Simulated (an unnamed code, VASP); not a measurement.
# Two plane-wave programs on Ta

```
Ta
1.0
    -1.62635    1.62635    1.62635
     1.62635   -1.62635    1.62635
     1.62635    1.62635   -1.62635
Ta
1
Cartesian
  0.0000 0.0000 0.0000
```

Alike in both runs: functional LDA; k mesh 16 × 16 × 16; occupations gaussian, width 0.1 eV; no spin polarisation.

The unnamed code relaxed the structure, and its values are those at the end. VASP's run is a single point on that final structure, the one shown.

|  | VASP | unnamed code |
| --- | --- | --- |
| version | VASP 6.6.1 | unnamed code |
| potentials or method | VASP PAW LDA potentials, release 64 (Ta_pv), cutoff 520 eV | scalar-relativistic, plane waves, PAW |
| valence electrons in the cell | 11 | 13 |

The unnamed code gave:

```
gap on the k mesh at the Fermi level (eV) : none
pressure (GPa)                            : 0.0
```

Question: Estimate VASP's values.

Answer: gap on the k mesh at the Fermi level (eV): none; pressure (GPa): 0.8.

LDA's correlation is that of Perdew and Zunger in VASP and of Perdew and Wang (1992) in the unnamed code. A gap of «none» marks a metal or a gap that the smearing closes. VASP's potentials hold 11 valence electrons a cell and the unnamed code's 13, so a difference there can come from the potentials and not from the codes.

Neither program's run includes spin-orbit coupling.

Time and hardware:

|  | unnamed code | VASP |
| --- | --- | --- |
| wall time | 1.5 s | not given |
| run on | 4 threads | 1 core |
| processor | Intel Xeon 6975P-C (Granite Rapids) | Intel Xeon 8259CL |
| launch command | `dft run input.yaml --threads 4 --pin off --max-ram 10240MiB --backend cpu --events-out ev --progress --plain --runs-dir out` | `mpirun -np 1 vasp_std > vasp.out` |

Each time is that of a single run on a host shared with other jobs, which can slow it. The unnamed code's time covers its whole relaxation, of 5 steps. The unnamed code was a development build.
